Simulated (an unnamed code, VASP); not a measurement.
## MnO: VASP beside the unnamed code

The input INCAR:

```
SYSTEM = MnO
PREC     = Accurate       ! precision mode
ENCUT    = 520            ! plane-wave cutoff, eV
EDIFF    = 1E-6           ! SCF threshold, eV
ISMEAR   = 0              ! smearing method
SIGMA    = 0.15           ! smearing width, eV
LREAL    = .False.        ! projectors in reciprocal space
LASPH    = .True.         ! aspherical terms in the spheres
NELM     = 150            ! most SCF steps
ALGO     = Normal         ! electronic algorithm
ISIF     = 2              ! what is computed and relaxed
LWAVE    = .False.        ! write WAVECAR
LCHARG   = .True.         ! write CHGCAR
ISPIN    = 2              ! spin polarisation
MAGMOM   = 4.41 0.25      ! initial moments
LORBIT   = 11             ! projections on sites
LMAXMIX  = 4              ! l up to which the mixer works
GGA      = PS             ! functional
LELF     = .True.         ! ELF
LVHAR    = .True.       
NBANDS   = 20             ! bands
```

Contents of KPOINTS:

```
regular mesh
0
Gamma
  18 18 18
  0 0 0
```

Contents of POSCAR:

```
MnO
1.0
    0.0000000000      2.3331000000      2.2220000000
    2.2220000000      0.0000000000      2.2220000000
    2.2220000000      2.3331000000      0.0000000000
Mn O
1 1
Direct
    0.0000000000      0.0000000000      0.0000000000
    0.5000000000      0.5000000000      0.5000000000
```

Input for the unnamed code:

```yaml
crystal:
  lattice:
    - [0.0, 2.3331, 2.222]
    - [2.222, 0.0, 2.222]
    - [2.222, 2.3331, 0.0]
  atoms:
    - { symbol: Mn, position: [0.0, 0.0, 0.0], spin: 4.41 }
    - { symbol: O, position: [0.5, 0.5, 0.5], spin: 0.25 }
basis:
  ecutwfc: 420
kpoints:
  mp_grid: { grid: [18, 18, 18] }
hamiltonian:
  xc: pbesol
scf:
  occupations: { method: gaussian, width: 0.15 }
output:
  forces: true
  stress: true
  eigenvalues: true
  populations: true
magnetization:
  spin_polarized: true
```

Change from the starting cell: strain +0.0500 x Voigt [0, 1, 0, 0, 0, 0], atoms carried along.

Alike in both runs: task single point; functional PBEsol; k mesh 18 × 18 × 18; occupations gaussian, width 0.15 eV; collinear spin.

```csv
,VASP,unnamed code
version,VASP 6.6.1,unnamed code
potentials or method,"VASP PAW PBE potentials, release 64 (Mn_pv, O)","scalar-relativistic, plane waves, PAW"
plane-wave cutoff (eV),520,420
valence electrons in the cell,19,21
```

```csv
,VASP,unnamed code,unnamed code less VASP
gap on the k mesh at the Fermi level (eV),none,none,-
pressure (GPa),-11.5,-11.6,-0.18
"traceless stress, the component that is largest in VASP (GPa)",1.12,1.28,+0.154
net moment per atom (μB),2.41,2.41,0.000
size of the moment on the site where the two differ most (μB),4.37,4.07,-0.293
```

VASP's potentials were made for PBE, not for PBEsol. Site moments also hang on the region over which each program counts them. A gap of «none» marks a metal or a gap that the smearing closes. The functional is the same, so the differences come from potentials, cutoffs and numerics. VASP's potentials hold 19 valence electrons a cell and the unnamed code's 21, so a difference there can come from the potentials and not from the codes.

Run times:

- unnamed code: 32 s of wall time on 1 thread of an Arm Neoverse V1, started by `dft run input.yaml --threads 1 --pin off --max-ram 2560MiB --backend cpu --events-out ev --progress --plain --runs-dir out`.

Each time is that of a single run on a shared host, so it is rough. A time includes anything else that the run computed. The unnamed code was a development build.
